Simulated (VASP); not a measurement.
Write the native input for VASP 6.6.1 that does the following.

```
Task                   : single point
Functional             : PBE
Potentials or basis    : VASP PAW PBE potentials, release 64 (Ra_sv, B)
Cutoff                 : 520 eV
k mesh                 : 8 × 8 × 10
Occupations            : gaussian, width 0.05 eV
Spin                   : no spin polarisation
Dipole correction      : no
Further INCAR settings : ALGO = Fast; EDIFF = 1e-06; NBANDS = 21
```

The structure of RaB lies in POSCAR:

```
RaB
1.0
    2.1430367367     -8.4614412587      0.0000000000
    2.1430367367      8.4614412587      0.0000000000
    0.0000000000      0.0000000000      3.3735887591
Ra B
2 2
Direct
    0.8801515781      0.1198484219      0.2500000000
    0.1198484219      0.8801515781      0.7500000000
    0.5084790224      0.4915209776      0.2500000000
    0.4915209776      0.5084790224      0.7500000000
```

The input as run:

INCAR

```
SYSTEM = RaB
PREC = Accurate ; ENCUT = 520
EDIFF = 1E-6 ; ISMEAR = 0
SIGMA = 0.05 ; LREAL = .False.
LASPH = .True. ; NELM = 100
ALGO = Fast ; ISIF = 2
LWAVE = .False. ; LCHARG = .False.
GGA = PE ; NBANDS = 21
```

KPOINTS

```
regular mesh
0
Gamma
  8 8 10
  0 0 0
```

Potentials or basis: VASP PAW PBE potentials, release 64 (Ra_sv, B).

Command:

```sh
$ cat potpaw_PBE.64/Ra_sv/POTCAR potpaw_PBE.64/B/POTCAR > POTCAR
$ mpirun -np 1 vasp_std > vasp.out
```

Results of the run:

| Quantity | Value |
| --- | --- |
| Pressure | -0.3 GPa |
| Band gap on the k mesh | zero (bands 13 and 14 overlap by 1.45 eV) |

Caveat: spin-orbit coupling is left out, which moves the levels of the heavy elements.

It took 14 min on 1 thread of Intel(R) Xeon(R) Platinum 8488C (Sapphire Rapids), with other jobs on the host, peak memory 0.61 GiB.
